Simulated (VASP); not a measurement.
# Si3C2 (P6/mmm) in VASP: notebook

The runs below take Si3C2 through single point, with PBE.

All numbers are computed with VASP 6.6.1; they aren't measurements. Logs are shortened: lines on timing, memory, paths and dates and some standing lists are left out, and cuts for length are marked.

## (1) The cell of the first run

Symmetry: P6/mmm, No. 191, hexagonal system. Conventional cell: a = 2.771 Å, b = 2.771 Å, c = 9.995 Å, α = 90.00°, β = 90.00°, γ = 120.00°. Within 2.4 Å of Si (site symmetry 6mm) lie 1 C at 1.82 Å. Within 3.4 Å of Si (site symmetry 6/mmm) lie 8 Si at 2.56 to 2.77 Å. Within 1.7 Å of C (site symmetry 6mm) lie 1 C at 1.24 Å.

## (2) Single point, PBE

File INCAR:

```
SYSTEM = Si3C2
PREC = Accurate
ENCUT = 1300
EDIFF = 1E-6
ISMEAR = 0
SIGMA = 0.1
LREAL = .FALSE.
LASPH = .TRUE.
NELM = 120
ALGO = Normal
ISIF = 2
LWAVE = .FALSE.
LCHARG = .FALSE.
GGA = PE
NBANDS = 18
GGA_COMPAT = .FALSE.
```

File KPOINTS:

```
Automatic mesh
0
G
  18 18 4
  0 0 0
```

File POSCAR:

```
Si3C2
1.0
    2.7706513515      0.0000000000      0.0000000000
   -1.3853256757      2.3994544554      0.0000000000
    0.0000000000      0.0000000000      9.9951383270
Si C
3 2
Direct
    0.0000000000      0.0000000000      0.7559227511
    0.0000000000      0.0000000000      0.2440772489
    0.0000000000      0.0000000000      0.5000000000
    0.0000000000      0.0000000000      0.9377394102
    0.0000000000      0.0000000000      0.0622605898
```

Potentials or basis: VASP PAW PBE potentials, release 64 (Si, C_h).

On the command line:

```sh
> cat potpaw_PBE.64/Si/POTCAR potpaw_PBE.64/C_h/POTCAR > POTCAR
> mpirun -np 1 vasp_std > vasp.out
```

OUTCAR:

```text
SYSTEM = Si3C2
   PREC = Accurate
   ENCUT = 1300
   EDIFF = 1E-6
   ISMEAR = 0
   LREAL = .FALSE.
   LASPH = .TRUE.
   NELM = 120
   ISIF = 2
   GGA = PE

 ion  position               nearest neighbor table
   1  0.000  0.000  0.756-   4 1.82   3 2.56
   2  0.000  0.000  0.244-   5 1.82   3 2.56
   3  0.000  0.000  0.500-   1 2.56   2 2.56
   4  0.000  0.000  0.938-   5 1.24   1 1.82
   5  0.000  0.000  0.062-   4 1.24   2 1.82

  LATTYP: Found a hexagonal cell.
 ALAT       =     2.7706513515
 C/A-ratio  =     3.6075049001

  Lattice vectors:

 A1 = (   2.7706513515,   0.0000000000,   0.0000000000)
 A2 = (  -1.3853256757,   2.3994544554,   0.0000000000)
 A3 = (   0.0000000000,   0.0000000000,   9.9951383270)

Analysis of symmetry for initial positions (statically):
=====================================================================
 Subroutine PRICEL returns:
 Original cell was already a primitive cell.

 Routine SETGRP: Setting up the symmetry group for a
 hexagonal supercell.

 Subroutine GETGRP returns: Found 24 space group operations
 (whereof 24 operations were pure point group operations)
 out of a pool of 24 trial point group operations.

The static configuration has the point symmetry D_6h.

Analysis of symmetry for dynamics (positions and initial velocities):
=====================================================================
 Subroutine PRICEL returns:
 Original cell was already a primitive cell.

 Routine SETGRP: Setting up the symmetry group for a
 hexagonal supercell.

 Subroutine GETGRP returns: Found 24 space group operations
 (whereof 24 operations were pure point group operations)
 out of a pool of 24 trial point group operations.

The dynamic configuration has the point symmetry D_6h.

 Subroutine INISYM returns: Found 24 space group operations
 (whereof 24 operations are pure point group operations),
 and found     1 'primitive' translations

----------------------------------------------------------------------------------------

                                     Primitive cell

  volume of cell :      66.4482

  direct lattice vectors                    reciprocal lattice vectors
     2.770651352  0.000000000  0.000000000     0.360925960  0.208380700  0.000000000
    -1.385325676  2.399454455  0.000000000     0.000000000  0.416761401  0.000000000
     0.000000000  0.000000000  9.995138327     0.000000000  0.000000000  0.100048640

  length of vectors
     2.770651352  2.770651351  9.995138327     0.416761401  0.416761401  0.100048640

  position of ions in fractional coordinates (direct lattice)
     0.000000000  0.000000000  0.755922751
     0.000000000  0.000000000  0.244077249
     0.000000000  0.000000000  0.500000000
     0.000000000  0.000000000  0.937739410
     0.000000000  0.000000000  0.062260590

  ion indices of the primitive-cell ions
   primitive index   ion index
                 1           1
                 2           2
                 3           3
                 4           4
                 5           5

----------------------------------------------------------------------------------------

 KPOINTS: Automatic mesh

Automatic generation of k-mesh.
 Grid dimensions read from file:
 generate k-points for:   18   18    4

 Generating k-lattice:

  Cartesian coordinates                     Fractional coordinates (reciprocal lattice)
     0.020051442  0.011576706  0.000000000     0.055555556  0.000000000  0.000000000
     0.000000000  0.023153411  0.000000000     0.000000000  0.055555556  0.000000000
     0.000000000  0.000000000  0.025012160     0.000000000  0.000000000  0.250000000

  Length of vectors
     0.023153411  0.023153411  0.025012160

  Shift w.r.t. Gamma in fractional coordinates (k-lattice)
     0.000000000  0.000000000  0.000000000

 Subroutine IBZKPT returns following result:
 ===========================================

 Found    111 irreducible k-points:

 Following reciprocal coordinates:
            Coordinates               Weight
  0.000000  0.000000  0.000000      1.000000
  0.055556  0.000000  0.000000      6.000000
  0.111111  0.000000  0.000000      6.000000
  0.166667  0.000000  0.000000      6.000000
  0.222222  0.000000  0.000000      6.000000
  0.277778  0.000000  0.000000      6.000000
[... 16 lines left out ...]
  0.333333  0.111111  0.000000     12.000000
  0.388889  0.111111  0.000000     12.000000
 [... further k-points ...]
   k-points           NKPTS =    111   k-points in BZ     NKDIM =    111   number of bands    NBANDS=     18
   number of dos      NEDOS =    301   number of ions     NIONS =      5
   total plane-waves  NPLWV = 155520
   dimension x,y,z NGX =    36 NGY =   36 NGZ =  120
   dimension x,y,z NGXF=    72 NGYF=   72 NGZF=  240
   ions per type =               3   2
   NGX,Y,Z   is equivalent  to a cutoff of  21.60, 21.60, 19.96 a.u.
   NGXF,Y,Z  is equivalent  to a cutoff of  43.20, 43.20, 39.92 a.u.
 SYSTEM =  Si3C2
   PREC   = accura    normal or accurate (medium, high low for compatibility)
   ISTART =      0    job   : 0-new  1-cont  2-samecut
   ICHARG =      2    charge: 1-file 2-atom 10-const
   ISPIN  =      1    spin polarized calculation?
   LNONCOLLINEAR =      F non collinear calculations
   LSORBIT =      F    spin-orbit coupling
   LASPH  =      T    aspherical Exc in radial PAW
   ENCUT  = 1300.0 eV  95.55 Ry    9.77 a.u.   8.15  8.15 29.38*2*pi/ulx,y,z
   NELM   =    120;   NELMIN=  2; NELMDL= -5     # of ELM steps
   EDIFF  = 0.1E-05   stopping-criterion for ELM
   LREAL  =      F    real-space projection
   EDIFFG = 0.1E-04   stopping-criterion for IOM
   NSW    =      0    number of steps for IOM
   IBRION =     -1    ionic relax: 0-MD 1-quasi-New 2-CG
   NFREE  =      0    steps in history (QN), initial steepest desc. (CG)
   ISIF   =      2    stress and relaxation
   ISYM   =      2    0-nonsym 1-usesym 2-fastsym
   POTIM  = 0.5000    time-step for ionic-motion
   TEBEG  =    0.0;   TEEND  =   0.0 temperature during run
   PSTRESS=    0.0 pullay stress
   NELECT =      20.0000    total number of electrons
   NUPDOWN=      -1.0000    fix difference up-down
   EMIN   =  10.00;   EMAX   =-10.00  energy-range for DOS
   EFERMI =   0.00;   METHOD = LEGACY
   ISMEAR =     0;   SIGMA  =   0.10  broadening in eV -4-tet -1-fermi 0-gaus
   EFERMI_NEDOS =   21; number of points for ismear=-14 and -15
   IALGO  =     38    algorithm
   IMIX   =      4    mixing-type and parameters
     AMIX     =   0.40;   BMIX     =  1.00
     AMIX_MAG =   1.60;   BMIX_MAG =  1.00
  volume/ion in A,a.u.               =      13.29        89.68
  Fermi-wavevector in a.u.,A,eV,Ry     =   1.097127  2.073270 16.377179  1.203689
  Thomas-Fermi vector in A             =   2.233482
   LORBIT       =      0    0 simple, 1 ext, 2 COOP (PROOUT), +10 PAW based schemes
   GGA     = PE    functional components
   LHFCALC =     F    Hartree Fock is set to
   AEXX    =    0.0000 exact exchange contribution
   IVDW    =     0    specifies the selected vdW correction
   LEPSILON=     F    determine dielectric tensor
   LRPA    =     F    only Hartree local field effects (RPA)
 non-spin polarized calculation
 Gauss-broadening in eV      SIGMA  =   0.10
  energy-cutoff  :     1300.00
  volume of cell :       66.45
 maximum number of plane-waves:      7098
 NGX is ok and might be reduce to    36

 number of electron      20.0000000 magnetization

 Free energy of the ion-electron system (eV)
  ---------------------------------------------------
  ext. energy  EPLUGINS =         0.00000000
  ---------------------------------------------------
  free energy    TOTEN  =       -29.82113109 eV

  energy without entropy =      -29.81235213  energy(sigma->0) =      -29.81674161

 E-fermi :   7.0926     XC(G=0): -10.7190

 val. band max:        7.0892147439   @ k =   0.2222   0.0556   0.5000
 cond. band min:       7.1061900357   @ k =   0.2222   0.1111   0.5000
 fundamental gap:      0.0169752918
 Fermi energy:         7.0925950725

 k-point     1 :       0.0000    0.0000    0.0000
  band No.  band energies     occupation
      1      -8.3717      2.00000
      2      -5.3496      2.00000
      3      -5.1561      2.00000
      4      -2.6497      2.00000
      5      -0.7148      2.00000
      6       2.7217      2.00000
[... 10 lines left out ...]
     17      18.2251      0.00000
     18      18.2748      0.00000

 k-point     2 :       0.0556    0.0000    0.0000
  band No.  band energies     occupation
      1      -8.3221      2.00000
      2      -5.2804      2.00000
      3      -5.0832      2.00000
      4      -2.5862      2.00000
      5      -0.6532      2.00000
      6       2.7640      2.00000
[... 10 lines left out ...]
     17      17.7061      0.00000
     18      17.8447      0.00000

 k-point     3 :       0.1111    0.0000    0.0000
  band No.  band energies     occupation
      1      -8.1755      2.00000
      2      -5.0737      2.00000
      3      -4.8651      2.00000
      4      -2.3973      2.00000
      5      -0.4698      2.00000
      6       2.8890      2.00000
[... 10 lines left out ...]
     17      16.2407      0.00000
     18      17.2098      0.00000

 k-point     4 :       0.1667    0.0000    0.0000
  band No.  band energies     occupation
      1      -7.9391      2.00000
      2      -4.7331      2.00000
      3      -4.5034      2.00000
      4      -2.0871      2.00000
      5      -0.1692      2.00000
      6       3.0907      2.00000
[... 10 lines left out ...]
     17      16.0998      0.00000
     18      16.6153      0.00000

 k-point     5 :       0.2222    0.0000    0.0000
  band No.  band energies     occupation
      1      -7.6262      2.00000
      2      -4.2654      2.00000
      3      -4.0014      2.00000
      4      -1.6635      2.00000
      5       0.2396      2.00000
      6       3.3593      2.00000
[... 10 lines left out ...]
     17      15.9332      0.00000
     18      16.1611      0.00000

 k-point     6 :       0.2778    0.0000    0.0000
  band No.  band energies     occupation
      1      -7.2588      2.00000
      2      -3.6835      2.00000
      3      -3.3656      2.00000
      4      -1.1389      2.00000
      5       0.7392      2.00000
      6       3.6782      2.00000
[... 10 lines left out ...]
     17      15.3941      0.00000
     18      15.7586      0.00000

 k-point     7 :       0.3333    0.0000    0.0000
  band No.  band energies     occupation
      1      -6.8712      2.00000
      2      -3.0126      2.00000
      3      -2.6080      2.00000
      4      -0.5311      2.00000
      5       1.2961      2.00000
      6       2.9734      2.00000
[... 10 lines left out ...]
     17      14.9707      0.00000
     18      15.1875      0.00000

 k-point     8 :       0.3889    0.0000    0.0000
  band No.  band energies     occupation
      1      -6.5147      2.00000
      2      -2.3067      2.00000
      3      -1.7551      2.00000
      4       0.1397      2.00000
      5       1.8396      2.00000
      6       2.0532      2.00000
[... 10 lines left out ...]
     17      14.3080      0.00000
     18      14.6664      0.00000
[... 229 lines left out ...]
     17      15.0286      0.00000
     18      15.1784      0.00000

 k-point    20 :       0.1667    0.1111    0.0000
  band No.  band energies     occupation
      1      -7.4980      2.00000
      2      -4.0682      2.00000
      3      -3.7878      2.00000
      4      -1.4853      2.00000
      5       0.4112      2.00000
      6       3.4727      2.00000
[... 10 lines left out ...]
     17      14.5301      0.00000
     18      14.6137      0.00000

 k-point    21 :       0.2222    0.1111    0.0000
  band No.  band energies     occupation
      1      -7.1426      2.00000
      2      -3.4935      2.00000
      3      -3.1554      2.00000
      4      -0.9672      2.00000
      5       0.9028      2.00000
      6       3.7857      2.00000
[... 10 lines left out ...]
     17      14.2016      0.00000
     18      14.3212      0.00000

 k-point    22 :       0.2778    0.1111    0.0000
  band No.  band energies     occupation
      1      -6.7700      2.00000
      2      -2.8335      2.00000
      3      -2.4032      2.00000
      4      -0.3664      2.00000
      5       1.4500      2.00000
      6       3.0401      2.00000
[... 10 lines left out ...]
     17      13.8683      0.00000
     18      14.3319      0.00000

 k-point    23 :       0.3333    0.1111    0.0000
  band No.  band energies     occupation
      1      -6.4298      2.00000
      2      -2.1443      2.00000
      3      -1.5592      2.00000
      4       0.2994      2.00000
      5       1.9881      2.00000
      6       2.1830      2.00000
[... 10 lines left out ...]
     17      13.6194      0.00000
     18      14.5039      0.00000

 k-point    24 :       0.3889    0.1111    0.0000
  band No.  band energies     occupation
      1      -6.1847      2.00000
      2      -1.5523      2.00000
      3      -0.6967      2.00000
      4       1.0173      2.00000
      5       1.3975      2.00000
      6       2.3918      2.00000
[... 10 lines left out ...]
     17      13.4691      0.00000
     18      14.0052      0.00000

 [... further k-points ...]

------------------------ aborting loop because EDIFF is reached ----------------------------------------

  FORCE on cell =-STRESS in cart. coord.  units (eV):
  Direction    XX          YY          ZZ          XY          YZ          ZX
  --------------------------------------------------------------------------------------
  -------------------------------------------------------------------------------------
  Total       -0.0251629     -0.0251629     -0.0571253     -0.0000000     -0.0000000      0.0000000
  in kB       -0.6067192     -0.6067192     -1.3773868     -0.0000000     -0.0000000      0.0000000
  external PRESSURE =      -0.8636084 kB  Pullay stress =       0.0000000 kB

 VOLUME and BASIS-vectors are now :
 -----------------------------------------------------------------------------
  energy-cutoff  :     1300.00
  volume of cell :       66.45
      direct lattice vectors                 reciprocal lattice vectors
     2.770651352  0.000000000  0.000000000     0.360925960  0.208380700  0.000000000
    -1.385325676  2.399454455  0.000000000     0.000000000  0.416761401  0.000000000
     0.000000000  0.000000000  9.995138327     0.000000000  0.000000000  0.100048640

 POSITION                                       TOTAL-FORCE (eV/Angst)
 -----------------------------------------------------------------------------------
      0.00000      0.00000      7.55555         0.000000      0.000000      0.007285
      0.00000      0.00000      2.43959         0.000000     -0.000000     -0.007285
      0.00000      0.00000      4.99757         0.000000     -0.000000      0.000000
      0.00000      0.00000      9.37284         0.000000      0.000000      0.007518
      0.00000      0.00000      0.62230        -0.000000     -0.000000     -0.007518
 -----------------------------------------------------------------------------------
    total drift:                                0.000000     -0.000000      0.000000

  FREE ENERGIE OF THE ION-ELECTRON SYSTEM (eV)
  ---------------------------------------------------
  free  energy   TOTEN  =       -29.8211310937 eV

  energy  without entropy=      -29.8123521314  energy(sigma->0) =      -29.81674161
```

Run time: 9.5 min. Hardware: 1 thread of Intel Xeon Platinum 8375C at 2.90GHz (Ice Lake), shared host; peak memory 0.68 GiB.

What came out:

```
Free energy            : -29.8211 eV
Pressure               : -0.1 GPa
Largest force          : 0.008 eV/Å
Band gap on the k mesh : zero (bands 10 and 11 overlap by 6.81 eV)
```

Forces in eV/Å, atoms in the order of the input:
```
Si   0.000  0.000  0.007
Si   0.000  0.000 -0.007
Si   0.000  0.000  0.000
C    0.000  0.000  0.008
C    0.000  0.000 -0.008
```

Stress tensor (GPa, compression positive):
```
-0.06  0.00  0.00
 0.00 -0.06  0.00
 0.00  0.00 -0.14
```

## (3) Single point, PBE, collinear spin

This run uses another cell than the first one, of 14.24 Å³/atom.

File INCAR:

```
SYSTEM = Si3C2
PREC     = Accurate       ! precision mode
ENCUT    = 600            ! plane-wave cutoff, eV
EDIFF    = 1E-6           ! SCF threshold, eV
ISMEAR   = 0              ! smearing method
SIGMA    = 0.1            ! smearing width, eV
LREAL    = .FALSE.        ! projectors in reciprocal space
LASPH    = .TRUE.         ! aspherical terms in the spheres
NELM     = 200            ! most SCF steps
ALGO     = Normal         ! electronic algorithm
ISIF     = 2              ! what is computed and relaxed
LWAVE    = .FALSE.        ! write WAVECAR
LCHARG   = .TRUE.         ! write CHGCAR
ISPIN    = 2              ! spin polarisation
MAGMOM   = 0 0 0 1 1      ! initial moments
LORBIT   = 11             ! projections on sites
GGA      = PE             ! functional
LELF     = .TRUE.         ! ELF
LVHAR    = .TRUE.       
NBANDS   = 22             ! bands
GGA_COMPAT= .FALSE.
```

File KPOINTS:

```
Automatic mesh
0
G
  6 6 2
  0 0 0
```

File POSCAR:

```
Si3C2
1.0
    2.5969415100      0.0000000000      0.0000000000
   -1.2984707600      2.2490173200      0.0000000000
    0.0000000000      0.0000000000     12.1933952200
Si C
3 2
Direct
    0.0000000000      0.0000000000      0.7000000000
    0.0000000000      0.0000000000      0.3000000000
    0.0000000000      0.0000000000      0.5000000000
    0.0000000000      0.0000000000      0.9000000000
    0.0000000000      0.0000000000      0.1000000000
```

Potentials or basis: VASP PAW PBE potentials, release 64 (Si, C).

On the command line:

```sh
> cat potpaw_PBE.64/Si/POTCAR potpaw_PBE.64/C/POTCAR > POTCAR
> mpirun -np 1 vasp_std > vasp.out
```

Wall time 2.6 min (1 thread of Intel Xeon (Emerald Rapids), shared host); peak memory 0.27 GiB.

The run converged. Its results:

```
Free energy                                           : -23.7112 eV
Pressure                                              : -11.9 GPa
Largest force                                         : 2.022 eV/Å
Band gap on the k mesh                                : zero (filled and empty bands overlap)
Net moment                                            : 0.00 μB per cell
Valence electrons inside the program's atomic spheres : Si 1.57, 1.64 (each value once); C 1.96
```

Forces on the atoms (eV/Å):
```
Si   0.000  0.000  2.022
Si   0.000  0.000 -2.022
Si   0.000  0.000  0.000
C    0.000  0.000 -0.167
C    0.000  0.000  0.167
```

Stress tensor (GPa, compression positive):
```
-11.92   0.00   0.00
  0.00 -11.92   0.00
  0.00   0.00 -11.72
```

Levels at points of the mesh, in eV from the Fermi level:
Spin up:
| k point | band 6 | band 7 | band 8 | band 9 | band 10 | band 11 | band 12 | band 13 | band 14 | band 15 |
| --- | --- | --- | --- | --- | --- | --- | --- | --- | --- | --- |
| (0.00, 0.00, 0.00) | -5.58 | -4.24 | 0.30 | 0.62 | 4.08 | 4.08 | 4.47 | 4.47 | 5.92 | 9.36 |
| (0.50, 0.00, 0.00) | -5.51 | -4.50 | -3.65 | -3.09 | -2.56 | -0.52 | -0.35 | 2.44 | 2.74 | 2.94 |
| (0.00, 0.00, 0.50) | -6.34 | -2.37 | -2.29 | 2.54 | 4.08 | 4.08 | 4.47 | 4.47 | 4.91 | 9.96 |
| (0.50, 0.00, 0.50) | -5.72 | -4.33 | -3.47 | -3.03 | -2.28 | -1.94 | 1.68 | 1.75 | 2.44 | 2.58 |
Spin down:
| k point | band 8 | band 9 | band 10 | band 11 | band 12 | band 13 |
| --- | --- | --- | --- | --- | --- | --- |
| (0.00, 0.00, 0.00) | 0.30 | 0.62 | 4.08 | 4.08 | 4.47 | 4.47 |
| (0.50, 0.00, 0.00) | -3.65 | -3.09 | -2.56 | -0.52 | -0.35 | 2.44 |
| (0.00, 0.00, 0.50) | -2.29 | 2.54 | 4.08 | 4.08 | 4.47 | 4.47 |
| (0.50, 0.00, 0.50) | -3.47 | -3.03 | -2.28 | -1.94 | 1.68 | 1.75 |

Caveat: the k points lie up to 0.47 Å⁻¹ apart, too coarse for converged energies and pressures of a metal; forces of over 1 eV/Å act on the atoms, so gaps and moduli don't describe the material at rest.

The gap in the log of VASP goes by the Fermi energy; the results here count the filled bands.